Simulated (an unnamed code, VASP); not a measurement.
Two plane-wave programs on TaN

Contents of INCAR:

```
ALGO = Normal
EDIFF = 1E-6
ENCUT = 700
GGA = PE
GGA_COMPAT = False
ISIF = 2
ISMEAR = 0
LASPH = True
LCHARG = False
LREAL = False
LWAVE = False
NBANDS = 16
NELM = 120
PREC = Accurate
SIGMA = 0.15
```

KPOINTS

```
k-points
0
Gamma
  20 20 20
```

Contents of POSCAR:

```
TaN
1.0
    0.2765317109      2.3546758311      2.3546758311
    2.3546758311      0.2765317109      2.3546758311
    2.3546758311      2.3546758311      0.2765317109
Ta N
1 1
Direct
    0.5000000000      0.5000000000      0.5000000000
    0.0000000000      0.0000000000      0.0000000000
```

Input for the unnamed code:

```yaml
crystal:
  lattice:
    - [0.2765317109, 2.3546758311, 2.3546758311]
    - [2.3546758311, 0.2765317109, 2.3546758311]
    - [2.3546758311, 2.3546758311, 0.2765317109]
  atoms:
    - { symbol: Ta, position: [0.5, 0.5, 0.5] }
    - { symbol: "N", position: [0.0, 0.0, 0.0] }
basis:
  ecutwfc: 520.0
kpoints:
  mp_grid: { grid: [20, 20, 20] }
hamiltonian:
  xc: pbe
  pseudopotentials: { kind: paw, paw: { folder: soft_1 } }
scf:
  occupations: { method: gaussian, width: 0.15 }
output:
  forces: true
  stress: true
  eigenvalues: true
```

Alike in both runs: task single point; functional PBE; k mesh 20 × 20 × 20; occupations gaussian, width 0.15 eV; no spin polarisation.

|  | VASP | unnamed code |
| --- | --- | --- |
| version | VASP 6.6.1 | unnamed code |
| potentials or method | VASP PAW PBE potentials, release 64 (Ta_sv_GW, N) | scalar-relativistic, plane waves, PAW |
| plane-wave cutoff (eV) | 700 | 520 |
| valence electrons in the cell | 18 | 18 |

```csv
,VASP,unnamed code,unnamed code less VASP
gap on the k mesh at the Fermi level (eV),none,none,-
pressure (GPa),1.7,1.6,-0.09
"traceless stress, the component that is largest in VASP (GPa)",-5.86,-5.93,-0.077
```

A gap of «none» marks a metal or a gap that the smearing closes. With one functional, cell and mesh, what is left measures potentials, basis and numerics.

Spin-orbit coupling is off throughout.

How long it took:

- unnamed code: 26 s of wall time on 1 thread of an Arm Neoverse N1, started by `dft run input.yaml --threads 1 --pin off --max-ram 2048MiB --backend cpu --events-out ev --progress --plain --runs-dir out`.

Each time is that of a single run on a shared host, so it is rough. A run may also have computed things that aren't shown. The unnamed code was a development build.
